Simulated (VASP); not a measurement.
# BRu2 in VASP: single point with PBE

Aim: the single point of BRu2 with PBE.

All numbers are computed with VASP 6.6.1; they aren't measurements. Logs are shortened: lines on timing, memory, paths and dates and some standing lists are left out, and cuts for length are marked.

**1. The cell of the first run**

The cell holds a cluster in a box, 3 atoms: a = 11.182 Å, b = 10.740 Å, c = 11.079 Å, α = 90.00°, β = 90.00°, γ = 90.00°.

**2. Single point, PBE, collinear spin, antiferromagnetic start**

INCAR reads:

```
PREC     = Accurate       # precision mode
ENCUT    = 420            # plane-wave cutoff, eV
EDIFF    = 1E-6           # SCF threshold, eV
ISMEAR   = -1             # smearing method
SIGMA    = 0.1            # smearing width, eV
LREAL    = False          # projectors in reciprocal space
LASPH    = True           # aspherical terms in the spheres
NELM     = 200            # most SCF steps
ALGO     = Normal         # electronic algorithm
ISIF     = 2              # what is computed and relaxed
LWAVE    = False          # write WAVECAR
LCHARG   = False          # write CHGCAR
ISPIN    = 2              # spin polarisation
MAGMOM   = 0 4 -4         # initial moments
LORBIT   = 11             # projections on sites
LMAXMIX  = 4              # l up to which the mixer works
GGA      = PE             # functional
NBANDS   = 26             # bands
GGA_COMPAT= False
```

KPOINTS reads:

```
regular mesh
0
Gamma
  1 1 1
```

POSCAR reads:

```
BRu2
1.0
   11.1815720000      0.0000000000      0.0000000000
    0.0000000000     10.7402580000      0.0000000000
    0.0000000000      0.0000000000     11.0793450000
B Ru
1 2
Direct
    0.4503532900      0.5195830700      0.4759821500
    0.5483473000      0.6805727400      0.4026834600
    0.3443298200      0.3628358000      0.5366353500
```

Potentials or basis: VASP PAW PBE potentials, release 64 (B, Ru_pv).

On the command line:

```bash
$ cat potpaw_PBE.64/B/POTCAR potpaw_PBE.64/Ru_pv/POTCAR > POTCAR
$ mpirun -np 1 vasp_gam > vasp.out
```

OUTCAR:

```text
PREC = Accurate
   ENCUT = 420
   EDIFF = 1E-6
   ISMEAR = -1
   LREAL = False
   LASPH = True
   NELM = 200
   ISIF = 2
   ISPIN = 2
   LORBIT = 11
   GGA = PE

 ion  position               nearest neighbor table
   1  0.450  0.520  0.476-   3 2.17   2 2.20
   2  0.548  0.681  0.403-   1 2.20
   3  0.344  0.363  0.537-   1 2.17

  LATTYP: Found a simple orthorhombic cell.
 ALAT       =    10.7402580000
 B/A-ratio  =     1.0315715879
 C/A-ratio  =     1.0410897019

  Lattice vectors:

 A1 = (   0.0000000000,  10.7402580000,   0.0000000000)
 A2 = (   0.0000000000,   0.0000000000,  11.0793450000)
 A3 = (  11.1815720000,   0.0000000000,   0.0000000000)

Analysis of symmetry for initial positions (statically):
=====================================================================
 Subroutine PRICEL returns:
 Original cell was already a primitive cell.

 Routine SETGRP: Setting up the symmetry group for a
 simple orthorhombic supercell.

 Subroutine GETGRP returns: Found  1 space group operations
 (whereof  1 operations were pure point group operations)
 out of a pool of  8 trial point group operations.

The static configuration has the point symmetry C_1 .

Analysis of symmetry for dynamics (positions and initial velocities):
=====================================================================
 Subroutine PRICEL returns:
 Original cell was already a primitive cell.

 Routine SETGRP: Setting up the symmetry group for a
 simple orthorhombic supercell.

 Subroutine GETGRP returns: Found  1 space group operations
 (whereof  1 operations were pure point group operations)
 out of a pool of  8 trial point group operations.

The dynamic configuration has the point symmetry C_1 .

Analysis of structural, dynamic, and magnetic symmetry:
=====================================================================
 Subroutine PRICEL returns:
 Original cell was already a primitive cell.

 Routine SETGRP: Setting up the symmetry group for a
 simple orthorhombic supercell.

 Subroutine GETGRP returns: Found  1 space group operations
 (whereof  1 operations were pure point group operations)
 out of a pool of  8 trial point group operations.

The overall configuration has the point symmetry C_1 .

 Subroutine INISYM returns: Found  1 space group operations
 (whereof  1 operations are pure point group operations),
 and found     1 'primitive' translations

[... 94 lines left out ...]
  Fermi-wavevector in a.u.,A,eV,Ry     =   0.467575  0.883589  2.974596  0.218627
  Thomas-Fermi vector in A             =   1.458074
   LORBIT       =     11    0 simple, 1 ext, 2 COOP (PROOUT), +10 PAW based schemes
   GGA     = PE    functional components
   LHFCALC =     F    Hartree Fock is set to
   AEXX    =    0.0000 exact exchange contribution
   IVDW    =     0    specifies the selected vdW correction
   LEPSILON=     F    determine dielectric tensor
   LRPA    =     F    only Hartree local field effects (RPA)
 spin polarized calculation
  energy-cutoff  :      420.00
  volume of cell :     1330.55
 maximum number of plane-waves:     12994
 NGX is ok and might be reduce to    80

 number of electron      30.9999993 magnetization      -0.0620323

 number of electron      30.9999993 magnetization       0.0297233

 Free energy of the ion-electron system (eV)
  ---------------------------------------------------
  ext. energy  EPLUGINS =         0.00000000
  ---------------------------------------------------
  free energy    TOTEN  =       -12.59397149 eV

  energy without entropy =      -12.35351456  energy(sigma->0) =      -12.47374302

 E-fermi :  -3.3061     XC(G=0):  -1.3131

 val. band max:       -3.9824859234   @ k =   0.0000   0.0000   0.0000
 cond. band min:      -3.1962263444   @ k =   0.0000   0.0000   0.0000
 fundamental gap:      0.7862595789
 Fermi energy:        -3.3060657270

 spin component 1

 k-point     1 :       0.0000    0.0000    0.0000
  band No.  band energies     occupation
      1     -46.2742      1.00000
      2     -46.2739      1.00000
      3     -45.6922      1.00000
      4     -44.5992      1.00000
      5     -44.5569      1.00000
      6     -44.5558      1.00000
[... 18 lines left out ...]
     25       0.2915      0.00000
     26       0.9285      0.00000
 Fermi energy:        -3.3060657270

 spin component 2

 k-point     1 :       0.0000    0.0000    0.0000
  band No.  band energies     occupation
      1     -46.2526      1.00000
      2     -46.2522      1.00000
      3     -45.7147      1.00000
      4     -44.5570      1.00000
      5     -44.5478      1.00000
      6     -44.5466      1.00000
[... 18 lines left out ...]
     25       0.2893      0.00000
     26       0.9182      0.00000

------------------------ aborting loop because EDIFF is reached ----------------------------------------

  FORCE on cell =-STRESS in cart. coord.  units (eV):
  Direction    XX          YY          ZZ          XY          YZ          ZX
  --------------------------------------------------------------------------------------
  -------------------------------------------------------------------------------------
  Total       -4.2484892     -9.3417211     -1.8791950     -6.1498085      4.0037685      2.6565943
  in kB       -5.1157986    -11.2487901     -2.2628239     -7.4052633      4.8211193      3.1989257
  external PRESSURE =      -6.2091375 kB  Pullay stress =       0.0000000 kB

 VOLUME and BASIS-vectors are now :
 -----------------------------------------------------------------------------
  energy-cutoff  :      420.00
  volume of cell :     1330.55
      direct lattice vectors                 reciprocal lattice vectors
    11.181572000  0.000000000  0.000000000     0.089432863  0.000000000  0.000000000
     0.000000000 10.740258000  0.000000000     0.000000000  0.093107633  0.000000000
     0.000000000  0.000000000 11.079345000     0.000000000  0.000000000  0.090258043

 POSITION                                       TOTAL-FORCE (eV/Angst)
 -----------------------------------------------------------------------------------
      5.03566      5.58046      5.27357        -0.214663      0.031293     -0.250182
      6.13138      7.30953      4.46147        -1.694943     -2.715682      1.295315
      3.85015      3.89695      5.94557         1.909606      2.684389     -1.045134
 -----------------------------------------------------------------------------------
    total drift:                               -0.000560      0.001539      0.000152

  FREE ENERGIE OF THE ION-ELECTRON SYSTEM (eV)
  ---------------------------------------------------
  free  energy   TOTEN  =       -12.5939714860 eV

  energy  without entropy=      -12.3535145608  energy(sigma->0) =      -12.47374302

 total charge

# of ion       s       p       d       tot
------------------------------------------
    1        0.770   0.729   0.000   1.499
    2        0.272   5.990   6.097  12.359
    3        0.279   5.991   6.105  12.375
--------------------------------------------------
tot          1.321  12.710  12.202  26.233

 magnetization (x)

# of ion       s       p       d       tot
------------------------------------------
    1        0.000   0.004   0.000   0.004
    2        0.134   0.001   1.979   2.115
    3       -0.139  -0.001  -1.945  -2.085
--------------------------------------------------
tot         -0.005   0.004   0.034   0.033
```

stdout:

```text
POSCAR found type information on POSCAR B Ru
 POSCAR found :  2 types and       3 ions
 scaLAPACK will be used
 LDA part: xc-table for (Slater+PW92), standard interpolation
 POSCAR, INCAR and KPOINTS ok, starting setup
 FFT: planning ... GRIDC
 FFT: planning ... GRID_SOFT
 FFT: planning ... GRID
 WAVECAR not read
 entering main loop
```

Wall time 4.6 min (1 thread of Intel Xeon 8481C, shared host); peak memory 1.2 GiB.

What came out:

| Quantity | Value |
| --- | --- |
| Free energy | -12.5940 eV |
| Largest force | 3.456 eV/Å |
| Gap between the frontier levels | 0.79 eV |
| Net moment | 0.03 μB per cell |
| Site moments | B +0.00; Ru +2.12, -2.08 μB |
| Valence electrons inside the program's atomic spheres | B 1.50; Ru 12.36, 12.38 |

Forces on the atoms (eV/Å):
```
B   -0.215  0.031 -0.250
Ru  -1.695 -2.716  1.295
Ru   1.910  2.684 -1.045
```

Caveat: the antiferromagnetic order is the one typed at the start, and another may lie lower.
